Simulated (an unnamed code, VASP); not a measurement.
**WS2: VASP beside the unnamed code**

```
CELL_PARAMETERS angstrom
3.18321 0.00000 0.00000
-1.59160 2.75674 0.00000
0.00000 0.00000 23.66876
ATOMIC_POSITIONS crystal
W 0.33333 0.66667 0.63732
W 0.66667 0.33333 0.36268
S 0.33333 0.66667 0.29682
S 0.66667 0.33333 0.57144
S 0.33333 0.66667 0.42856
S 0.66667 0.33333 0.70318
```

Alike in both runs: task single point; functional PBE; k mesh 18 × 18 × 2; occupations gaussian, width 0.05 eV; no spin polarisation.

```csv
,VASP,unnamed code
version,VASP 6.6.1,unnamed code
potentials or method,"VASP PAW PBE potentials, release 64 (W_sv, S)","scalar-relativistic, plane waves, PAW"
plane-wave cutoff (eV),500,420
valence electrons in the cell,52,52
```

The unnamed code gave:

| Property | Result |
| --- | --- |
| gap on the k mesh at the Fermi level (eV) | 1.47 |
| rms of the force components (eV/Å) | 0.118 |

Task: Estimate VASP's values.

Result: gap on the k mesh at the Fermi level (eV): 1.48; rms of the force components (eV/Å): 0.119.

Atom by atom the forces differ by 0.001 eV/Å (rms over components).

Spin-orbit coupling is off throughout.

Time and hardware:

- unnamed code: 117 s of wall time on 2 threads of an Intel Xeon Platinum 8488C (Sapphire Rapids), started by `dft run input.yaml --threads 2 --pin off --max-ram 5120MiB --backend cpu --events-out ev --progress --plain --runs-dir out`.

Each time is that of a single run on a shared host, so it is rough. A time includes anything else that the run computed. The unnamed code was a development build.
